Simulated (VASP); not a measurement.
# Tl (Im-3m) in VASP: single point with r2SCAN

Aim: the single point of Tl with r2SCAN.

Everything below comes from runs of VASP 6.6.1. Logs are shortened: lines on timing, memory, paths and dates and some standing lists are left out, and cuts for length are marked.

**1. The cell of the first run**

Symmetry: Im-3m, No. 229, cubic system. Conventional cell: a = 3.890 Å, b = 3.890 Å, c = 3.890 Å, α = 90.00°, β = 90.00°, γ = 90.00°. Tl (site symmetry m-3m) has 14 Tl at 3.37 to 3.89 Å within 4.4 Å.

This isn't the form of Tl at room conditions, which is hcp.

**2. Single point, r2SCAN**

Input file POSCAR:

```
Tl
1.0
    1.9452129182      1.9452129182      1.9452129182
   -1.9452129182      1.9452129182      1.9452129182
   -1.9452129182     -1.9452129182      1.9452129182
Tl
1
Direct
    0.0000000000      0.0000000000      0.0000000000
```

Input file INCAR.step1:

```
SYSTEM = Tl
ALGO     = Normal         ! electronic algorithm
EDIFF    = 1E-5           ! SCF threshold, eV
ENCUT    = 550            ! plane-wave cutoff, eV
GGA      = PE             ! functional
GGA_COMPAT= .FALSE.      
ISMEAR   = 1              ! smearing method
LASPH    = .TRUE.         ! aspherical terms in the spheres
LCHARG   = .FALSE.        ! write CHGCAR
LREAL    = .FALSE.        ! projectors in reciprocal space
LWAVE    = .TRUE.         ! write WAVECAR
NBANDS   = 12             ! bands
NELM     = 120            ! most SCF steps
PREC     = Accurate       ! precision mode
SIGMA    = 0.05           ! smearing width, eV
```

Input file INCAR.step2:

```
SYSTEM = Tl
ALGO     = Normal         ! electronic algorithm
EDIFF    = 1E-6           ! SCF threshold, eV
ENCUT    = 550            ! plane-wave cutoff, eV
GGA_COMPAT= .FALSE.      
ISIF     = 2              ! what is computed and relaxed
ISMEAR   = 1              ! smearing method
ISTART   = 1            
LASPH    = .TRUE.         ! aspherical terms in the spheres
LCHARG   = .FALSE.        ! write CHGCAR
LMIXTAU  = .TRUE.       
LREAL    = .FALSE.        ! projectors in reciprocal space
LWAVE    = .FALSE.        ! write WAVECAR
METAGGA  = R2SCAN         ! meta-GGA
NBANDS   = 12             ! bands
NELM     = 120            ! most SCF steps
PREC     = Accurate       ! precision mode
SIGMA    = 0.05           ! smearing width, eV
```

Input file KPOINTS:

```
k-points
0
G
  9 9 9
  0 0 0
```

Potentials or basis: VASP PAW PBE potentials, release 64 (Tl_d).

Command:

```sh
$ cat potpaw_PBE.64/Tl_d/POTCAR > POTCAR
$ cp INCAR.step1 INCAR
$ mpirun -np 1 vasp_std > vasp.out
$ cp INCAR.step2 INCAR
$ mpirun -np 1 vasp_std > vasp.out
```

OUTCAR:

```text
SYSTEM = Tl
   EDIFF = 1E-6
   ENCUT = 550
   ISIF = 2
   ISMEAR = 1
   ISTART = 1
   LASPH = .TRUE.
   LREAL = .FALSE.
   METAGGA = R2SCAN
   NELM = 120
   PREC = Accurate

 ion  position               nearest neighbor table
   1  0.000  0.000  0.000-

  LATTYP: Found a body centered cubic cell.
 ALAT       =     3.8904258364

  Lattice vectors:

 A1 = (   1.9452129182,  -1.9452129182,  -1.9452129182)
 A2 = (   1.9452129182,   1.9452129182,   1.9452129182)
 A3 = (  -1.9452129182,  -1.9452129182,   1.9452129182)

Analysis of symmetry for initial positions (statically):
=====================================================================
 Subroutine PRICEL returns:
 Original cell was already a primitive cell.

 Routine SETGRP: Setting up the symmetry group for a
 body centered cubic supercell.

 Subroutine GETGRP returns: Found 48 space group operations
 (whereof 48 operations were pure point group operations)
 out of a pool of 48 trial point group operations.

The static configuration has the point symmetry O_h .

Analysis of symmetry for dynamics (positions and initial velocities):
=====================================================================
 Subroutine PRICEL returns:
 Original cell was already a primitive cell.

 Routine SETGRP: Setting up the symmetry group for a
 body centered cubic supercell.

 Subroutine GETGRP returns: Found 48 space group operations
 (whereof 48 operations were pure point group operations)
 out of a pool of 48 trial point group operations.

The dynamic configuration has the point symmetry O_h .

 Subroutine INISYM returns: Found 48 space group operations
 (whereof 48 operations are pure point group operations),
 and found     1 'primitive' translations

----------------------------------------------------------------------------------------

                                     Primitive cell

  volume of cell :      29.4416

  direct lattice vectors                    reciprocal lattice vectors
     1.945212918  1.945212918  1.945212918     0.257041271  0.000000000  0.257041271
    -1.945212918  1.945212918  1.945212918    -0.257041271  0.257041271  0.000000000
    -1.945212918 -1.945212918  1.945212918     0.000000000 -0.257041271  0.257041271

  length of vectors
     3.369207606  3.369207606  3.369207606     0.363511251  0.363511251  0.363511251

  position of ions in fractional coordinates (direct lattice)
     0.000000000  0.000000000  0.000000000

[... 77 lines left out ...]
   EDIFFG = 0.1E-04   stopping-criterion for IOM
   NSW    =      0    number of steps for IOM
   IBRION =     -1    ionic relax: 0-MD 1-quasi-New 2-CG
   NFREE  =      0    steps in history (QN), initial steepest desc. (CG)
   ISIF   =      2    stress and relaxation
   ISYM   =      2    0-nonsym 1-usesym 2-fastsym
   POTIM  = 0.5000    time-step for ionic-motion
   TEBEG  =    0.0;   TEEND  =   0.0 temperature during run
   PSTRESS=    0.0 pullay stress
   NELECT =      13.0000    total number of electrons
   NUPDOWN=      -1.0000    fix difference up-down
   EMIN   =  10.00;   EMAX   =-10.00  energy-range for DOS
   EFERMI =   0.00;   METHOD = LEGACY
   ISMEAR =     1;   SIGMA  =   0.05  broadening in eV -4-tet -1-fermi 0-gaus
   EFERMI_NEDOS =   21; number of points for ismear=-14 and -15
   IALGO  =     38    algorithm
   IMIX   =      4    mixing-type and parameters
     AMIX     =   0.40;   BMIX     =  1.00
     AMIX_MAG =   1.60;   BMIX_MAG =  1.00
  volume/ion in A,a.u.               =      29.44       198.68
  Fermi-wavevector in a.u.,A,eV,Ry     =   1.246624  2.355778 21.144424  1.554071
  Thomas-Fermi vector in A             =   2.380793
   LORBIT       =      0    0 simple, 1 ext, 2 COOP (PROOUT), +10 PAW based schemes
   METAGGA = R2SCAN    functional components
   LHFCALC =     F    Hartree Fock is set to
   AEXX    =    0.0000 exact exchange contribution
   IVDW    =     0    specifies the selected vdW correction
   LEPSILON=     F    determine dielectric tensor
   LRPA    =     F    only Hartree local field effects (RPA)
 non-spin polarized calculation
 Methfessel and Paxton  Order N= 1 SIGMA  =   0.05
  energy-cutoff  :      550.00
  volume of cell :       29.44
 maximum number of plane-waves:       887
 NGX is ok and might be reduce to    28

 number of electron      13.0000003 magnetization

 Free energy of the ion-electron system (eV)
  ---------------------------------------------------
  ext. energy  EPLUGINS =         0.00000000
  ---------------------------------------------------
  free energy    TOTEN  =       -53.17619136 eV

  energy without entropy =      -53.17535987  energy(sigma->0) =      -53.17591420

 E-fermi :   6.1911     XC(G=0): -10.6653

 val. band max:        6.0544386142   @ k =   0.2222  -0.3333   0.2222
 cond. band min:       6.2005139113   @ k =   0.4444   0.2222   0.1111
 fundamental gap:      0.1460752971
 Fermi energy:         6.1910956874

 k-point     1 :       0.0000    0.0000    0.0000
  band No.  band energies     occupation
      1      -5.9713      2.00000
      2      -5.9713      2.00000
      3      -5.9713      2.00000
      4      -5.5532      2.00000
      5      -5.5532      2.00000
      6      -4.0127      2.00000
      7      17.0663      0.00000
      8      17.0663      0.00000
      9      17.0663      0.00000
     10      19.2245      0.00000
     11      19.2245      0.00000
     12      19.2245      0.00000
[... 331 lines left out ...]
 k-point    24 :       0.2222   -0.4444    0.1111
  band No.  band energies     occupation
      1      -6.0533      2.00000
      2      -5.9260      2.00000
      3      -5.5978      2.00000
      4      -5.5699      2.00000
      5      -5.5252      2.00000
      6       0.6092      2.00000
      7       5.9662      2.00000
      8       8.4277      0.00000
      9      10.4367      0.00000
     10      22.0902      0.00000
     11      22.5064      0.00000
     12      24.2612      0.00000

 [... further k-points ...]
[... 5 lines left out ...]
  --------------------------------------------------------------------------------------
  -------------------------------------------------------------------------------------
  Total        0.0964553      0.0964553      0.0964553      0.0000000      0.0000000      0.0000000
  in kB        5.2489859      5.2489859      5.2489859      0.0000000      0.0000000      0.0000000
  external PRESSURE =       5.2489859 kB  Pullay stress =       0.0000000 kB

 VOLUME and BASIS-vectors are now :
 -----------------------------------------------------------------------------
  energy-cutoff  :      550.00
  volume of cell :       29.44
      direct lattice vectors                 reciprocal lattice vectors
     1.945212918  1.945212918  1.945212918     0.257041271  0.000000000  0.257041271
    -1.945212918  1.945212918  1.945212918    -0.257041271  0.257041271  0.000000000
    -1.945212918 -1.945212918  1.945212918     0.000000000 -0.257041271  0.257041271

 POSITION                                       TOTAL-FORCE (eV/Angst)
 -----------------------------------------------------------------------------------
      0.00000      0.00000      0.00000         0.000000      0.000000      0.000000
 -----------------------------------------------------------------------------------
    total drift:                               -0.000000      0.000000     -0.000000

  FREE ENERGIE OF THE ION-ELECTRON SYSTEM (eV)
  ---------------------------------------------------
  free  energy   TOTEN  =       -53.1761913632 eV

  energy  without entropy=      -53.1753598656  energy(sigma->0) =      -53.17591420
```

OUTCAR.step1:

```text
SYSTEM = Tl
   EDIFF = 1E-5
   ENCUT = 550
   GGA = PE
   ISMEAR = 1
   LASPH = .TRUE.
[... 578 lines left out ...]
 -----------------------------------------------------------------------------------
      0.00000      0.00000      0.00000        -0.000000     -0.000000      0.000000
 -----------------------------------------------------------------------------------
    total drift:                               -0.000000      0.000000     -0.000000

  FREE ENERGIE OF THE ION-ELECTRON SYSTEM (eV)
  ---------------------------------------------------
  free  energy   TOTEN  =        -2.2147476199 eV

  energy  without entropy=       -2.2139150381  energy(sigma->0) =       -2.21447009
```

It took 52 s on 1 thread of Intel Xeon 8481C, shared host; peak memory 0.17 GiB.

Results:

```yaml
Free_energy: -53.1762 eV
Pressure: 0.5 GPa
Band_gap_on_the_k_mesh: zero (an odd number of electrons rules out a gap without spin polarisation)
```

Caveat: the PAW data sets were made with another functional, which shifts forces and pressure a little; spin-orbit coupling is left out, which moves the levels of the heavy elements.

The gap in the log of VASP goes by the Fermi energy; the results here count the filled bands.